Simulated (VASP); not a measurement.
# NiGe (Pnma) in VASP: single point with PBE+D3(BJ)

Aim: the single point of NiGe with PBE+D3(BJ).

Program: VASP 6.6.1. These are calculated values, not measurements. Logs are shortened: lines on timing, memory, paths and dates and some standing lists are left out, and cuts for length are marked.

### Step 1. The cell of the first run

Symmetry: Pnma, No. 62, orthorhombic system. Conventional cell: a = 5.355 Å, b = 3.440 Å, c = 5.771 Å, α = 90.00°, β = 90.00°, γ = 90.00°. Within 3.1 Å of Ni (site symmetry m) lie 6 Ge at 2.34 to 2.50 Å and 4 Ni at 2.77 to 2.78 Å. Ge (site symmetry m) has 6 Ni at 2.34 to 2.50 Å and 2 Ge at 2.83 Å within 3.1 Å.

### Step 2. Single point, PBE+D3(BJ)

INCAR

```
SYSTEM = NiGe
PREC = Accurate
ENCUT = 520
EDIFF = 1E-6
ISMEAR = 0
SIGMA = 0.1
LREAL = .FALSE.
LASPH = .TRUE.
NELM = 60
ALGO = Normal
ISIF = 2
LWAVE = .FALSE.
LCHARG = .FALSE.
GGA = PE
IVDW = 12
NBANDS = 58
```

KPOINTS

```
Automatic mesh
0
G
  8 10 6
  0 0 0
```

POSCAR

```
NiGe
1.0
    5.3552809930      0.0000000000      0.0000000000
    0.0000000000      3.4397082164      0.0000000000
    0.0000000000      0.0000000000      5.7708327786
Ni Ge
4 4
Direct
    0.9931497011      0.7500000000      0.1889552695
    0.0068502989      0.2500000000      0.8110447305
    0.5068502989      0.2500000000      0.6889552695
    0.4931497011      0.7500000000      0.3110447305
    0.8120702008      0.7500000000      0.5873918543
    0.1879297992      0.2500000000      0.4126081457
    0.6879297992      0.2500000000      0.0873918543
    0.3120702008      0.7500000000      0.9126081457
```

Potentials or basis: VASP PAW PBE potentials, release 64 (Ni, Ge_d).

Launch:

```sh
$ cat potpaw_PBE.64/Ni/POTCAR potpaw_PBE.64/Ge_d/POTCAR > POTCAR
$ mpirun -np 1 vasp_std > vasp.out
```

OUTCAR:

```text
SYSTEM = NiGe
   PREC = Accurate
   ENCUT = 520
   EDIFF = 1E-6
   ISMEAR = 0
   LREAL = .FALSE.
   LASPH = .TRUE.
   NELM = 60
   ISIF = 2
   GGA = PE
   IVDW = 12
 IVDW          = 12

 ion  position               nearest neighbor table
   1  0.993  0.750  0.189-   8 2.34   6 2.39   6 2.39   7 2.44   7 2.44   5 2.50   4 2.77   4 2.77
                             2 2.78   2 2.78
   2  0.007  0.250  0.811-   7 2.34   5 2.39   5 2.39   8 2.44   8 2.44   6 2.50   3 2.77   3 2.77
                             1 2.78   1 2.78
   3  0.507  0.250  0.689-   6 2.34   8 2.39   8 2.39   5 2.44   5 2.44   7 2.50   2 2.77   2 2.77
                             4 2.78   4 2.78
   4  0.493  0.750  0.311-   5 2.34   7 2.39   7 2.39   6 2.44   6 2.44   8 2.50   1 2.77   1 2.77
                             3 2.78   3 2.78
   5  0.812  0.750  0.587-   4 2.34   2 2.39   2 2.39   3 2.44   3 2.44   1 2.50   6 2.83   6 2.83

   6  0.188  0.250  0.413-   3 2.34   1 2.39   1 2.39   4 2.44   4 2.44   2 2.50   5 2.83   5 2.83

   7  0.688  0.250  0.087-   2 2.34   4 2.39   4 2.39   1 2.44   1 2.44   3 2.50   8 2.83   8 2.83

   8  0.312  0.750  0.913-   1 2.34   3 2.39   3 2.39   2 2.44   2 2.44   4 2.50   7 2.83   7 2.83

  LATTYP: Found a simple orthorhombic cell.
 ALAT       =     3.4397082164
 B/A-ratio  =     1.5568997880
 C/A-ratio  =     1.6777099729

  Lattice vectors:

 A1 = (   0.0000000000,  -3.4397082164,   0.0000000000)
 A2 = (   5.3552809930,   0.0000000000,   0.0000000000)
 A3 = (   0.0000000000,   0.0000000000,   5.7708327786)

Analysis of symmetry for initial positions (statically):
=====================================================================
 Subroutine PRICEL returns:
 Original cell was already a primitive cell.

 Routine SETGRP: Setting up the symmetry group for a
 simple orthorhombic supercell.

 Subroutine GETGRP returns: Found  8 space group operations
 (whereof  2 operations were pure point group operations)
 out of a pool of  8 trial point group operations.

The static configuration has the point symmetry S_2 .
 The point group associated with its full space group is D_2h.

Analysis of symmetry for dynamics (positions and initial velocities):
=====================================================================
 Subroutine PRICEL returns:
 Original cell was already a primitive cell.

 Routine SETGRP: Setting up the symmetry group for a
 simple orthorhombic supercell.

 Subroutine GETGRP returns: Found  8 space group operations
 (whereof  2 operations were pure point group operations)
 out of a pool of  8 trial point group operations.

The dynamic configuration has the point symmetry S_2 .
 The point group associated with its full space group is D_2h.

 Subroutine INISYM returns: Found  8 space group operations
 (whereof  2 operations are pure point group operations),
 and found     1 'primitive' translations

----------------------------------------------------------------------------------------

                                     Primitive cell

  volume of cell :     106.3022

  direct lattice vectors                    reciprocal lattice vectors
     5.355280993  0.000000000  0.000000000     0.186731565  0.000000000  0.000000000
     0.000000000  3.439708216  0.000000000     0.000000000  0.290722334  0.000000000
     0.000000000  0.000000000  5.770832779     0.000000000  0.000000000  0.173285215

  length of vectors
     5.355280993  3.439708216  5.770832779     0.186731565  0.290722334  0.173285215

  position of ions in fractional coordinates (direct lattice)
     0.993149701  0.750000000  0.188955269
     0.006850299  0.250000000  0.811044731
     0.506850299  0.250000000  0.688955269
     0.493149701  0.750000000  0.311044731
     0.812070201  0.750000000  0.587391854
     0.187929799  0.250000000  0.412608146
     0.687929799  0.250000000  0.087391854
     0.312070201  0.750000000  0.912608146

  ion indices of the primitive-cell ions
   primitive index   ion index
                 1           1
                 2           2
                 3           3
                 4           4
                 5           5
                 6           6
                 7           7
                 8           8

----------------------------------------------------------------------------------------

 KPOINTS: Automatic mesh

Automatic generation of k-mesh.
 Grid dimensions read from file:
 generate k-points for:    8   10    6

 Generating k-lattice:

  Cartesian coordinates                     Fractional coordinates (reciprocal lattice)
     0.023341446  0.000000000  0.000000000     0.125000000  0.000000000  0.000000000
     0.000000000  0.029072233  0.000000000     0.000000000  0.100000000  0.000000000
     0.000000000  0.000000000  0.028880869     0.000000000  0.000000000  0.166666667

  Length of vectors
     0.023341446  0.029072233  0.028880869

  Shift w.r.t. Gamma in fractional coordinates (k-lattice)
     0.000000000  0.000000000  0.000000000

 Subroutine IBZKPT returns following result:
 ===========================================

 Found    120 irreducible k-points:

 Following reciprocal coordinates:
            Coordinates               Weight
  0.000000  0.000000  0.000000      1.000000
  0.125000  0.000000  0.000000      2.000000
  0.250000  0.000000  0.000000      2.000000
  0.375000  0.000000  0.000000      2.000000
  0.500000  0.000000  0.000000      1.000000
  0.000000  0.100000  0.000000      2.000000
[... 16 lines left out ...]
  0.250000  0.400000  0.000000      4.000000
  0.375000  0.400000  0.000000      4.000000
 [... further k-points ...]
   k-points           NKPTS =    120   k-points in BZ     NKDIM =    120   number of bands    NBANDS=     58
   number of dos      NEDOS =    301   number of ions     NIONS =      8
   total plane-waves  NPLWV =  53760
   dimension x,y,z NGX =    40 NGY =   28 NGZ =   48
   dimension x,y,z NGXF=    80 NGYF=   56 NGZF=   96
   ions per type =               4   4
   NGX,Y,Z   is equivalent  to a cutoff of  12.42, 13.53, 13.83 a.u.
   NGXF,Y,Z  is equivalent  to a cutoff of  24.83, 27.07, 27.66 a.u.
 SYSTEM =  NiGe
   PREC   = accura    normal or accurate (medium, high low for compatibility)
   ISTART =      0    job   : 0-new  1-cont  2-samecut
   ICHARG =      2    charge: 1-file 2-atom 10-const
   ISPIN  =      1    spin polarized calculation?
   LNONCOLLINEAR =      F non collinear calculations
   LSORBIT =      F    spin-orbit coupling
   LASPH  =      T    aspherical Exc in radial PAW
   ENCUT  =  520.0 eV  38.22 Ry    6.18 a.u.   9.96  6.40 10.73*2*pi/ulx,y,z
   NELM   =     60;   NELMIN=  2; NELMDL= -5     # of ELM steps
   EDIFF  = 0.1E-05   stopping-criterion for ELM
   LREAL  =      F    real-space projection
   EDIFFG = 0.1E-04   stopping-criterion for IOM
   NSW    =      0    number of steps for IOM
   IBRION =     -1    ionic relax: 0-MD 1-quasi-New 2-CG
   NFREE  =      0    steps in history (QN), initial steepest desc. (CG)
   ISIF   =      2    stress and relaxation
   ISYM   =      2    0-nonsym 1-usesym 2-fastsym
   POTIM  = 0.5000    time-step for ionic-motion
   TEBEG  =    0.0;   TEEND  =   0.0 temperature during run
   PSTRESS=    0.0 pullay stress
   NELECT =      96.0000    total number of electrons
   NUPDOWN=      -1.0000    fix difference up-down
   EMIN   =  10.00;   EMAX   =-10.00  energy-range for DOS
   EFERMI =   0.00;   METHOD = LEGACY
   ISMEAR =     0;   SIGMA  =   0.10  broadening in eV -4-tet -1-fermi 0-gaus
   EFERMI_NEDOS =   21; number of points for ismear=-14 and -15
   IALGO  =     38    algorithm
   IMIX   =      4    mixing-type and parameters
     AMIX     =   0.40;   BMIX     =  1.00
     AMIX_MAG =   1.60;   BMIX_MAG =  1.00
  volume/ion in A,a.u.               =      13.29        89.67
  Fermi-wavevector in a.u.,A,eV,Ry     =   1.582406  2.990313 34.069087  2.504007
  Thomas-Fermi vector in A             =   2.682334
   LORBIT       =      0    0 simple, 1 ext, 2 COOP (PROOUT), +10 PAW based schemes
   GGA     = PE    functional components
   LHFCALC =     F    Hartree Fock is set to
   AEXX    =    0.0000 exact exchange contribution
   IVDW    =    12    specifies the selected vdW correction
   LEPSILON=     F    determine dielectric tensor
   LRPA    =     F    only Hartree local field effects (RPA)
 non-spin polarized calculation
 Gauss-broadening in eV      SIGMA  =   0.10
  energy-cutoff  :      520.00
  volume of cell :      106.30
 maximum number of plane-waves:      2904
 NGX is ok and might be reduce to    40

 number of electron      95.9999994 magnetization

 Free energy of the ion-electron system (eV)
  ---------------------------------------------------
  ext. energy  EPLUGINS =         0.00000000
  ---------------------------------------------------
  free energy    TOTEN  =       -42.36238246 eV

  energy without entropy =      -42.35031660  energy(sigma->0) =      -42.35634953

 E-fermi :   9.0558     XC(G=0): -12.5835

 val. band max:        9.0416149528   @ k =   0.3750   0.2000   0.1667
 cond. band min:       9.0594640626   @ k =   0.1250   0.4000   0.0000
 fundamental gap:      0.0178491098
 Fermi energy:         9.0557561833

 k-point     1 :       0.0000    0.0000    0.0000
  band No.  band energies     occupation
      1     -15.6717      2.00000
      2     -15.6586      2.00000
      3     -15.6499      2.00000
      4     -15.6484      2.00000
      5     -15.6295      2.00000
      6     -15.6100      2.00000
[... 50 lines left out ...]
     57      15.7781      0.00000
     58      15.7892      0.00000

 k-point     2 :       0.1250    0.0000    0.0000
  band No.  band energies     occupation
      1     -15.6711      2.00000
      2     -15.6590      2.00000
      3     -15.6494      2.00000
      4     -15.6480      2.00000
      5     -15.6296      2.00000
      6     -15.6114      2.00000
[... 50 lines left out ...]
     57      15.3558      0.00000
     58      15.6460      0.00000
[... 1279 lines left out ...]
     57      14.1635      0.00000
     58      16.0683      0.00000

 k-point    24 :       0.3750    0.4000    0.0000
  band No.  band energies     occupation
      1     -15.6607      2.00000
      2     -15.6594      2.00000
      3     -15.6440      2.00000
      4     -15.6439      2.00000
      5     -15.6249      2.00000
      6     -15.6155      2.00000
[... 50 lines left out ...]
     57      15.5024      0.00000
     58      16.0294      0.00000

 [... further k-points ...]

------------------------ aborting loop because EDIFF is reached ----------------------------------------

 Edisp (eV)   -3.54938

 E8    (eV) :    -1.5570

  FORCE on cell =-STRESS in cart. coord.  units (eV):
  Direction    XX          YY          ZZ          XY          YZ          ZX
  --------------------------------------------------------------------------------------
  -------------------------------------------------------------------------------------
  Total       0.21026     0.09207     0.18423     0.00000     0.00000     0.00000
  in kB       3.16896     1.38765     2.77670     0.00000     0.00000     0.00000
  external pressure =        2.44 kB  Pullay stress =        0.00 kB

 VOLUME and BASIS-vectors are now :
 -----------------------------------------------------------------------------
  energy-cutoff  :      520.00
  volume of cell :      106.30
      direct lattice vectors                 reciprocal lattice vectors
     5.355280993  0.000000000  0.000000000     0.186731565  0.000000000  0.000000000
     0.000000000  3.439708216  0.000000000     0.000000000  0.290722334  0.000000000
     0.000000000  0.000000000  5.770832779     0.000000000  0.000000000  0.173285215

 POSITION                                       TOTAL-FORCE (eV/Angst)
 -----------------------------------------------------------------------------------
      5.31860      2.57978      1.09043        -0.010352     -0.000000     -0.003282
      0.03669      0.85993      4.68040         0.010352      0.000000      0.003282
      2.71433      0.85993      3.97585         0.010352      0.000000     -0.003282
      2.64096      2.57978      1.79499        -0.010352      0.000000      0.003282
      4.34886      2.57978      3.38974        -0.001296      0.000000      0.001589
      1.00642      0.85993      2.38109         0.001296      0.000000     -0.001589
      3.68406      0.85993      0.50432         0.001296      0.000000      0.001589
      1.67122      2.57978      5.26651        -0.001296     -0.000000     -0.001589
 -----------------------------------------------------------------------------------
    total drift:                                0.000000      0.000000      0.000000

  FREE ENERGIE OF THE ION-ELECTRON SYSTEM (eV)
  ---------------------------------------------------
  free  energy   TOTEN  =       -45.9117653679 eV

  energy  without entropy=      -45.8996995070  energy(sigma->0) =      -45.90573244
```

Wall time 12 min (1 thread of Intel Xeon Platinum 8124M at 3.00GHz (Skylake/Cascade Lake), shared host); peak memory 0.62 GiB.

What came out:

| Property | Result |
| --- | --- |
| Free energy | -45.9118 eV |
| Pressure | 0.2 GPa |
| Largest force | 0.011 eV/Å |
| Band gap on the k mesh | zero (bands 48 and 49 overlap by 1.55 eV) |
| Dispersion energy per atom | -0.444 eV |

Forces in eV/Å, atoms in the order of the input:
```
Ni  -0.010  0.000 -0.003
Ni   0.010  0.000  0.003
Ni   0.010  0.000 -0.003
Ni  -0.010  0.000  0.003
Ge  -0.001  0.000  0.002
Ge   0.001  0.000 -0.002
Ge   0.001  0.000  0.002
Ge  -0.001  0.000 -0.002
```

Stress tensor (GPa, compression positive):
```
0.32 0.00 0.00
0.00 0.14 0.00
0.00 0.00 0.28
```

Levels at points of the mesh, in eV from the Fermi level:
```csv
k point,band 44,band 45,band 46,band 47,band 48,band 49,band 50,band 51,band 52,band 53
"(0.00, 0.00, 0.00)",-1.74,-1.67,-1.08,-0.89,-0.85,0.64,0.76,4.04,4.06,4.43
"(0.50, 0.00, 0.00)",-1.69,-1.61,-1.61,0.71,0.71,1.51,1.51,3.15,3.15,4.48
"(0.00, 0.50, 0.00)",-1.76,-1.63,-1.63,-1.24,-1.24,-0.54,-0.54,2.00,2.00,2.20
"(0.50, 0.50, 0.00)",-1.77,-1.42,-1.42,-1.42,-1.42,0.32,0.32,0.32,0.32,4.16
"(0.00, 0.00, 0.50)",-1.81,-1.29,-1.29,-0.21,-0.21,1.16,1.16,2.65,2.65,4.38
"(0.50, 0.00, 0.50)",-1.80,-0.96,-0.96,0.66,0.66,2.52,2.52,2.59,2.59,2.63
"(0.00, 0.50, 0.50)",-1.70,-1.66,-1.66,-1.53,-1.53,0.37,0.37,0.68,0.68,2.24
"(0.50, 0.50, 0.50)",-1.84,-1.59,-1.59,-1.59,-1.59,2.51,2.51,2.51,2.51,3.28
```
